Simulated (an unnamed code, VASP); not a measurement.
# SrGaGe in VASP and in the unnamed code

```xyz
3
Lattice="4.2694 0.0000 0.0000 -2.1347 3.6974 0.0000 0.0000 0.0000 4.7117" Properties=species:S:1:pos:R:3 pbc="T T T"
Sr    0.0000    0.0000    0.0000
Ga   -0.2562    2.3170    2.3558
Ge    2.3909    1.3804    2.3558
```

Change from the starting cell: shortest bond scaled by 0.76, LAPW.

Alike in both runs: task single point; functional PBEsol; k mesh 8 × 8 × 7; occupations fermi-dirac, width 0.05 eV; no spin polarisation.

|  | VASP | unnamed code |
| --- | --- | --- |
| version | VASP 6.6.1 | unnamed code |
| potentials or method | VASP PAW PBE potentials, release 64 (Sr_sv, Ga_d, Ge_d), cutoff 520 eV | all-electron LAPW, scalar-relativistic |

|  | VASP | unnamed code | unnamed code less VASP |
| --- | --- | --- | --- |
| pressure (GPa) | 13.9 | 12.8 | -1.18 |
| traceless stress, the component that is largest in VASP (GPa) | 20.38 | 18.99 | -1.388 |
| rms of the force components (eV/Å) | 6.233 | 5.847 | -0.3859 |

VASP's potentials were made for PBE, not for PBEsol. Atom by atom the forces differ by 0.386 eV/Å (rms over components). The unnamed code ran all-electron here, and VASP with PAW potentials.

Run times:

- unnamed code: 5.4 min of wall time on 1 thread of an Intel Xeon Platinum 8259CL (Skylake/Cascade Lake), started by `dft run input.yaml --threads 1 --pin off --max-ram 3072MiB --backend cpu --events-out ev --progress --plain --runs-dir out`.

Each time is that of a single run on a shared host, so it is rough. A time includes anything else that the run computed. The unnamed code was a development build.
